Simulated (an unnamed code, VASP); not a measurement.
Two plane-wave programs on Ti

Contents of POSCAR:

```
Ti
1.0
    2.9350879604      0.0000000000      0.0000000000
   -1.4675439802      2.5418607360      0.0000000000
    0.0000000000      0.0000000000      5.1950000000
Ti
2
Direct
    0.3333333333      0.6666666667      0.2500000000
    0.6666666667      0.3333333333      0.7500000000
```

Contents of INCAR.step1:

```
SYSTEM = Ti
PREC = Accurate ; ENCUT = 520
ISMEAR = 1 ; SIGMA = 0.05
LREAL = .False. ; LASPH = .True.
NELM = 100 ; NBANDS = 19
GGA = PE ; ALGO = Normal
EDIFF = 1E-4 ; LWAVE = .True.
LCHARG = .False.
```

Contents of INCAR.step2:

```
SYSTEM = Ti
PREC = Accurate ; ENCUT = 520
EDIFF = 1E-7 ; ISMEAR = 1
SIGMA = 0.05 ; LREAL = .False.
LASPH = .True. ; NELM = 100
ALGO = Normal ; ISIF = 2
LWAVE = .False. ; LCHARG = .True.
METAGGA = R2SCAN ; LMIXTAU = .True.
LELF = .True. ; LVHAR = .True.
NBANDS = 19 ; ISTART = 1
```

Contents of KPOINTS:

```
regular mesh
0
Gamma
  18 18 10
  0 0 0
```

Input for the unnamed code:

```yaml
crystal:
  lattice:
    - [2.9350879604, 0.0, 0.0]
    - [-1.4675439802, 2.541860736, 0.0]
    - [0.0, 0.0, 5.195]
  atoms:
    - { symbol: Ti, position: [0.3333333333, 0.6666666667, 0.25] }
    - { symbol: Ti, position: [0.6666666667, 0.3333333333, 0.75] }
basis:
  ecutwfc: 520.0
kpoints:
  mp_grid: { grid: [18, 18, 10] }
hamiltonian:
  xc: r2scan
scf:
  occupations: { method: cold, width: 0.05 }
output:
  forces: true
  stress: true
  eigenvalues: true
```

Alike in both runs: task single point; functional r2SCAN; k mesh 18 × 18 × 10; no spin polarisation.

|  | VASP | unnamed code |
| --- | --- | --- |
| version | VASP 6.6.1 | unnamed code |
| potentials or method | VASP PAW PBE potentials, release 64 (Ti_sv) | scalar-relativistic, plane waves, PAW |
| plane-wave cutoff (eV) | 520 | 520 |
| occupations | methfessel-paxton of order 1, width 0.05 eV | cold, width 0.05 eV |
| valence electrons in the cell | 24 | 24 |

|  | VASP | unnamed code | unnamed code less VASP |
| --- | --- | --- | --- |
| gap on the k mesh at the Fermi level (eV) | none | none | - |
| pressure (GPa) | -10.4 | -10.6 | -0.27 |
| traceless stress, the component that is largest in VASP (GPa) | -8.34 | -8.28 | +0.059 |

VASP's potentials were made for PBE, not for r2SCAN. A gap of «none» marks a metal or a gap that the smearing closes.

Time and hardware:

|  | unnamed code | VASP |
| --- | --- | --- |
| wall time | 12 s | not given |
| run on | 1 thread | 1 core |
| processor | Arm Neoverse V2 | Intel Xeon Platinum 8488C (Sapphire Rapids) |
| launch command | `dft run input.yaml --threads 1 --pin off --max-ram 2048MiB --backend cpu --events-out ev --progress --plain --runs-dir out` | `mpirun -np 1 vasp_std > vasp.out` |

Each time is that of a single run on a host shared with other jobs, which can slow it. A time includes anything else that the run computed. The unnamed code was a development build.
